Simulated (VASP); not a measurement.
**SrHf7O16 (a cell with a defect): single point with HSE06**

The system is SrHf7O16 (a cell with a defect).

```
CELL_PARAMETERS angstrom
-0.89291 5.21249 5.27760
4.26871 0.00000 5.27256
5.16162 5.21249 -0.00503
ATOMIC_POSITIONS crystal
Hf 0.44079 0.26401 0.01269
Hf 0.94168 0.76933 0.51277
Hf 0.00911 0.77798 0.94779
Hf 0.51267 0.28183 0.44169
Hf 0.05457 0.24299 0.48589
Hf 0.55496 0.73237 0.98019
Hf 0.98540 0.22395 0.05306
Sr 0.48154 0.73058 0.54376
O 0.10161 0.86533 0.61702
O 0.65475 0.32741 0.08100
O 0.09646 0.41793 0.13544
O 0.61637 0.92838 0.64068
O 0.34947 0.64756 0.92617
O 0.86875 0.16021 0.38537
O 0.38214 0.12776 0.35019
O 0.89856 0.58182 0.86231
O 0.29904 0.01455 0.06755
O 0.82470 0.51519 0.55977
O 0.06930 0.11239 0.80160
O 0.58208 0.58555 0.27398
O 0.20322 0.49089 0.44973
O 0.69610 0.96804 0.96178
O 0.43678 0.35212 0.71120
O 0.94231 0.88104 0.20006
```

| Quantity | Value |
| --- | --- |
| Program | VASP 6.6.1 |
| Task | single point |
| Functional | HSE06 |
| Potentials or basis | VASP PAW PBE potentials, release 64 (Hf_pv, Sr_sv, O) |
| Cutoff | 520 eV |
| k mesh | 1 × 1 × 1, shifted |
| Occupations | fermi-dirac, width 0.01 eV |
| Spin | no spin polarisation |

```yaml
Largest_force: 0.593 eV/Å
```

Forces in eV/Å, atoms in the order of the input:
```
Hf  -0.097  0.031  0.004
Hf  -0.168 -0.016 -0.123
Hf   0.081 -0.067  0.222
Hf   0.175  0.020  0.157
Hf   0.190  0.092  0.090
Hf   0.104  0.292  0.086
Hf  -0.058 -0.019 -0.207
Sr  -0.014 -0.095 -0.066
O    0.286 -0.150 -0.262
O    0.022 -0.066 -0.001
O   -0.218 -0.029  0.020
O   -0.117  0.085  0.068
O    0.061  0.161 -0.128
O   -0.175 -0.030  0.064
O    0.257 -0.268  0.299
O    0.234 -0.003 -0.045
O    0.041 -0.039  0.193
O   -0.341  0.360  0.326
O    0.165 -0.211 -0.138
O   -0.260 -0.443 -0.248
O   -0.021 -0.021 -0.146
O   -0.035 -0.030 -0.160
O   -0.074  0.264 -0.102
O   -0.038  0.186  0.097
```

Levels at points of the mesh, in eV from the Fermi level:
```csv
k point,band 86,band 87,band 88,band 89,band 90,band 91,band 92,band 93
"(0.25, 0.25, 0.25)",-0.79,-0.66,-0.49,-0.35,5.93,6.06,6.16,6.30
```

Wall time 27 min on 1 thread of Oxide Virtual Turin-like Processor, with other jobs on the host, peak memory 0.59 GiB.

Caveat: the k points lie up to 0.55 Å⁻¹ apart; the cell carries a net charge on a neutralising background, which shifts energy and pressure; the cell is charged against a uniform background, so pressure and absolute levels hang on convention; the PAW data sets were made with another functional, which shifts forces and pressure a little; spin-orbit coupling is left out, which moves the levels of the heavy elements.
